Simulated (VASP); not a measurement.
# Ba (Fm-3m) in VASP: a series of runs

Aim: see how the results for Ba move with the level of theory and the settings. Levels: RPBE, revPBE, BLYP, LDA. Tasks: single point, relaxation of cell and atoms.

Program: VASP 6.6.1. These are calculated values, not measurements. Logs are shortened: lines on timing, memory, paths and dates and some standing lists are left out, and cuts for length are marked.

**1. The cell of the first run**

It takes space group Fm-3m (No. 225, cubic). The conventional cell has a = 6.540 Å, b = 6.540 Å, c = 6.540 Å, α = 90.00°, β = 90.00°, γ = 90.00°.

This isn't the form of Ba at room conditions, which is bcc.

**2. Single point, RPBE**

The input, INCAR:

```
SYSTEM = Ba
  PREC = Accurate
  ENCUT = 520
  EDIFF = 1E-7
  ISMEAR = -1
  SIGMA = 0.05
  LREAL = .False.
  LASPH = .True.
  NELM = 80
  ALGO = Normal
  ISIF = 2
  LWAVE = .False.
  LCHARG = .False.
  GGA = RP
  NBANDS = 11
```

The input, KPOINTS:

```
regular mesh
0
Gamma
  7 7 7
  0 0 0
```

The input, POSCAR:

```
Ba
1.0
    0.0000000000      3.2698311796      3.2698311796
    3.2698311796      0.0000000000      3.2698311796
    3.2698311796      3.2698311796      0.0000000000
Ba
1
Direct
    0.0000000000      0.0000000000      0.0000000000
```

Potentials or basis: VASP PAW PBE potentials, release 64 (Ba_sv).

Command:

```
cat potpaw_PBE.64/Ba_sv/POTCAR > POTCAR
mpirun -np 1 vasp_std > vasp.out
```

OUTCAR:

```text
SYSTEM = Ba
   PREC = Accurate
   ENCUT = 520
   EDIFF = 1E-7
   ISMEAR = -1
   LREAL = .False.
   LASPH = .True.
   NELM = 80
   ISIF = 2
   GGA = RP

 ion  position               nearest neighbor table
   1  0.000  0.000  0.000-

  LATTYP: Found a face centered cubic cell.
 ALAT       =     6.5396623592

  Lattice vectors:

 A1 = (   0.0000000000,   3.2698311796,   3.2698311796)
 A2 = (   3.2698311796,   0.0000000000,   3.2698311796)
 A3 = (   3.2698311796,   3.2698311796,   0.0000000000)

Analysis of symmetry for initial positions (statically):
=====================================================================
 Subroutine PRICEL returns:
 Original cell was already a primitive cell.

 Routine SETGRP: Setting up the symmetry group for a
 face centered cubic supercell.

 Subroutine GETGRP returns: Found 48 space group operations
 (whereof 48 operations were pure point group operations)
 out of a pool of 48 trial point group operations.

The static configuration has the point symmetry O_h .

Analysis of symmetry for dynamics (positions and initial velocities):
=====================================================================
 Subroutine PRICEL returns:
 Original cell was already a primitive cell.

 Routine SETGRP: Setting up the symmetry group for a
 face centered cubic supercell.

 Subroutine GETGRP returns: Found 48 space group operations
 (whereof 48 operations were pure point group operations)
 out of a pool of 48 trial point group operations.

The dynamic configuration has the point symmetry O_h .

 Subroutine INISYM returns: Found 48 space group operations
 (whereof 48 operations are pure point group operations),
 and found     1 'primitive' translations

----------------------------------------------------------------------------------------

                                     Primitive cell

  volume of cell :      69.9207

  direct lattice vectors                    reciprocal lattice vectors
     0.000000000  3.269831180  3.269831180    -0.152913093  0.152913093  0.152913093
     3.269831180  0.000000000  3.269831180     0.152913093 -0.152913093  0.152913093
     3.269831180  3.269831180  0.000000000     0.152913093  0.152913093 -0.152913093

  length of vectors
     4.624239601  4.624239601  4.624239601     0.264853247  0.264853247  0.264853247

  position of ions in fractional coordinates (direct lattice)
     0.000000000  0.000000000  0.000000000

  ion indices of the primitive-cell ions
   primitive index   ion index
                 1           1

----------------------------------------------------------------------------------------

 KPOINTS: regular mesh

Automatic generation of k-mesh.
 Grid dimensions read from file:
 generate k-points for:    7    7    7

 Generating k-lattice:

  Cartesian coordinates                     Fractional coordinates (reciprocal lattice)
    -0.021844728  0.021844728  0.021844728     0.142857143  0.000000000  0.000000000
     0.021844728 -0.021844728  0.021844728     0.000000000  0.142857143  0.000000000
     0.021844728  0.021844728 -0.021844728     0.000000000  0.000000000  0.142857143

  Length of vectors
     0.037836178  0.037836178  0.037836178

  Shift w.r.t. Gamma in fractional coordinates (k-lattice)
     0.000000000  0.000000000  0.000000000

 Subroutine IBZKPT returns following result:
 ===========================================

 Found     20 irreducible k-points:

 Following reciprocal coordinates:
            Coordinates               Weight
  0.000000  0.000000  0.000000      1.000000
  0.142857  0.000000  0.000000      8.000000
  0.285714  0.000000  0.000000      8.000000
  0.428571  0.000000  0.000000      8.000000
  0.142857  0.142857  0.000000      6.000000
  0.285714  0.142857  0.000000     24.000000
[... 12 lines left out ...]
 -0.428571  0.428571  0.142857     24.000000
 -0.285714  0.428571  0.142857     24.000000
   k-points           NKPTS =     20   k-points in BZ     NKDIM =     20   number of bands    NBANDS=     11
   number of dos      NEDOS =    301   number of ions     NIONS =      1
   total plane-waves  NPLWV =  46656
   dimension x,y,z NGX =    36 NGY =   36 NGZ =   36
   dimension x,y,z NGXF=    72 NGYF=   72 NGZF=   72
   ions per type =               1
   NGX,Y,Z   is equivalent  to a cutoff of  12.94, 12.94, 12.94 a.u.
   NGXF,Y,Z  is equivalent  to a cutoff of  25.88, 25.88, 25.88 a.u.
 SYSTEM =  Ba
   PREC   = accura    normal or accurate (medium, high low for compatibility)
   ISTART =      0    job   : 0-new  1-cont  2-samecut
   ICHARG =      2    charge: 1-file 2-atom 10-const
   ISPIN  =      1    spin polarized calculation?
   LNONCOLLINEAR =      F non collinear calculations
   LSORBIT =      F    spin-orbit coupling
   LASPH  =      T    aspherical Exc in radial PAW
   ENCUT  =  520.0 eV  38.22 Ry    6.18 a.u.   8.60  8.60  8.60*2*pi/ulx,y,z
   NELM   =     80;   NELMIN=  2; NELMDL= -5     # of ELM steps
   EDIFF  = 0.1E-06   stopping-criterion for ELM
   LREAL  =      F    real-space projection
   EDIFFG = 0.1E-05   stopping-criterion for IOM
   NSW    =      0    number of steps for IOM
   IBRION =     -1    ionic relax: 0-MD 1-quasi-New 2-CG
   NFREE  =      0    steps in history (QN), initial steepest desc. (CG)
   ISIF   =      2    stress and relaxation
   ISYM   =      2    0-nonsym 1-usesym 2-fastsym
   POTIM  = 0.5000    time-step for ionic-motion
   TEBEG  =    0.0;   TEEND  =   0.0 temperature during run
   PSTRESS=    0.0 pullay stress
   NELECT =      10.0000    total number of electrons
   NUPDOWN=      -1.0000    fix difference up-down
   EMIN   =  10.00;   EMAX   =-10.00  energy-range for DOS
   EFERMI =   0.00;   METHOD = LEGACY
   ISMEAR =    -1;   SIGMA  =   0.05  broadening in eV -4-tet -1-fermi 0-gaus
   EFERMI_NEDOS =   21; number of points for ismear=-14 and -15
   IALGO  =     38    algorithm
   IMIX   =      4    mixing-type and parameters
     AMIX     =   0.40;   BMIX     =  1.00
     AMIX_MAG =   1.60;   BMIX_MAG =  1.00
  volume/ion in A,a.u.               =      69.92       471.85
  Fermi-wavevector in a.u.,A,eV,Ry     =   0.856130  1.617850  9.972497  0.732958
  Thomas-Fermi vector in A             =   1.972984
   LORBIT       =      0    0 simple, 1 ext, 2 COOP (PROOUT), +10 PAW based schemes
   GGA     = RP    functional components
   LHFCALC =     F    Hartree Fock is set to
   AEXX    =    0.0000 exact exchange contribution
   IVDW    =     0    specifies the selected vdW correction
   LEPSILON=     F    determine dielectric tensor
   LRPA    =     F    only Hartree local field effects (RPA)
 non-spin polarized calculation
  energy-cutoff  :      520.00
  volume of cell :       69.92
 maximum number of plane-waves:      1899
   NGX = 17   NGY = 17   NGZ = 17

 number of electron      10.0000000 magnetization

 number of electron       9.9999999 magnetization

 Free energy of the ion-electron system (eV)
  ---------------------------------------------------
  ext. energy  EPLUGINS =         0.00000000
  ---------------------------------------------------
  free energy    TOTEN  =        -1.68057563 eV

  energy without entropy =       -1.66866030  energy(sigma->0) =       -1.67461796

 E-fermi :   1.4685     XC(G=0):  -6.9761

 val. band max:        1.4459329713   @ k =   0.4286   0.4286   0.0000
 cond. band min:       1.4975898233   @ k =  -0.4286   0.4286   0.0000
 fundamental gap:      0.0516568519
 Fermi energy:         1.4685014478

 k-point     1 :       0.0000    0.0000    0.0000
  band No.  band energies     occupation
      1     -27.6735      2.00000
      2     -12.6872      2.00000
      3     -12.6872      2.00000
      4     -12.6872      2.00000
      5      -1.2545      2.00000
      6       3.1487      0.00000
      7       3.1487      0.00000
      8       3.1487      0.00000
      9       4.5259      0.00000
     10       4.5259      0.00000
     11       7.1953      0.00000

 k-point     2 :       0.1429    0.0000    0.0000
  band No.  band energies     occupation
      1     -27.6689      2.00000
      2     -12.7498      2.00000
      3     -12.6953      2.00000
      4     -12.6953      2.00000
      5      -0.9439      2.00000
      6       2.7955      0.00000
      7       3.2779      0.00000
      8       3.2779      0.00000
      9       4.3766      0.00000
     10       4.3766      0.00000
     11       7.7958      0.00000

 k-point     3 :       0.2857    0.0000    0.0000
  band No.  band energies     occupation
      1     -27.6585      2.00000
      2     -12.8858      2.00000
      3     -12.7135      2.00000
      4     -12.7135      2.00000
      5      -0.1768      2.00000
      6       2.2925      0.00000
      7       3.2562      0.00000
      8       3.2562      0.00000
      9       4.6301      0.00000
     10       4.6301      0.00000
     11       7.0741      0.00000

 k-point     4 :       0.4286    0.0000    0.0000
  band No.  band energies     occupation
      1     -27.6501      2.00000
      2     -12.9907      2.00000
      3     -12.7280      2.00000
      4     -12.7280      2.00000
      5       0.4773      2.00000
      6       2.1872      0.00000
      7       3.0488      0.00000
      8       3.0488      0.00000
      9       5.3934      0.00000
     10       5.3934      0.00000
     11       6.7138      0.00000
[... 183 lines left out ...]
 k-point    18 :      -0.4286    0.2857    0.1429
  band No.  band energies     occupation
      1     -27.6448      2.00000
      2     -12.9446      2.00000
      3     -12.8275      2.00000
      4     -12.7608      2.00000
      5       1.1852      1.99310
      6       1.8043      0.00242
      7       2.3135      0.00000
      8       3.7035      0.00000
      9       5.0151      0.00000
     10       5.9637      0.00000
     11       6.6883      0.00000

 k-point    19 :      -0.4286    0.4286    0.1429
  band No.  band energies     occupation
      1     -27.6421      2.00000
      2     -12.9478      2.00000
      3     -12.8316      2.00000
      4     -12.7952      2.00000
      5       1.0778      1.99919
      6       1.6716      0.03382
      7       2.4865      0.00000
      8       4.2656      0.00000
      9       5.3982      0.00000
     10       6.1080      0.00000
     11       6.7575      0.00000

 k-point    20 :      -0.2857    0.4286    0.1429
  band No.  band energies     occupation
      1     -27.6414      2.00000
      2     -12.9083      2.00000
      3     -12.8892      2.00000
      4     -12.7900      2.00000
      5       1.4404      1.27402
      6       1.7865      0.00345
      7       2.2625      0.00000
      8       3.7242      0.00000
      9       5.4917      0.00000
     10       5.8273      0.00000
     11       7.0484      0.00000

------------------------ aborting loop because EDIFF is reached ----------------------------------------

  FORCE on cell =-STRESS in cart. coord.  units (eV):
  Direction    XX          YY          ZZ          XY          YZ          ZX
  --------------------------------------------------------------------------------------
  -------------------------------------------------------------------------------------
  Total        0.0149450      0.0149450      0.0149450      0.0000000      0.0000000      0.0000000
  in kB        0.3424516      0.3424516      0.3424516      0.0000000      0.0000000      0.0000000
  external PRESSURE =       0.3424516 kB  Pullay stress =       0.0000000 kB

 VOLUME and BASIS-vectors are now :
 -----------------------------------------------------------------------------
  energy-cutoff  :      520.00
  volume of cell :       69.92
      direct lattice vectors                 reciprocal lattice vectors
     0.000000000  3.269831180  3.269831180    -0.152913093  0.152913093  0.152913093
     3.269831180  0.000000000  3.269831180     0.152913093 -0.152913093  0.152913093
     3.269831180  3.269831180  0.000000000     0.152913093  0.152913093 -0.152913093

 POSITION                                       TOTAL-FORCE (eV/Angst)
 -----------------------------------------------------------------------------------
      0.00000      0.00000      0.00000        -0.000000      0.000000      0.000000
 -----------------------------------------------------------------------------------
    total drift:                               -0.000000      0.000000      0.000000

  FREE ENERGIE OF THE ION-ELECTRON SYSTEM (eV)
  ---------------------------------------------------
  free  energy   TOTEN  =        -1.6805756290 eV

  energy  without entropy=       -1.6686602977  energy(sigma->0) =       -1.67461796
```

Run time: 8.5 s. Hardware: 1 thread of Intel Xeon 6975P-C (Granite Rapids), shared host; peak memory 0.19 GiB.

What came out:

```
Free energy : -1.6806 eV
Pressure    : 0.0 GPa
```

Caveat: the PAW data sets were made with another functional, which shifts forces and pressure a little; spin-orbit coupling is left out, which moves the levels of the heavy elements.

[end of part 1 of 2]
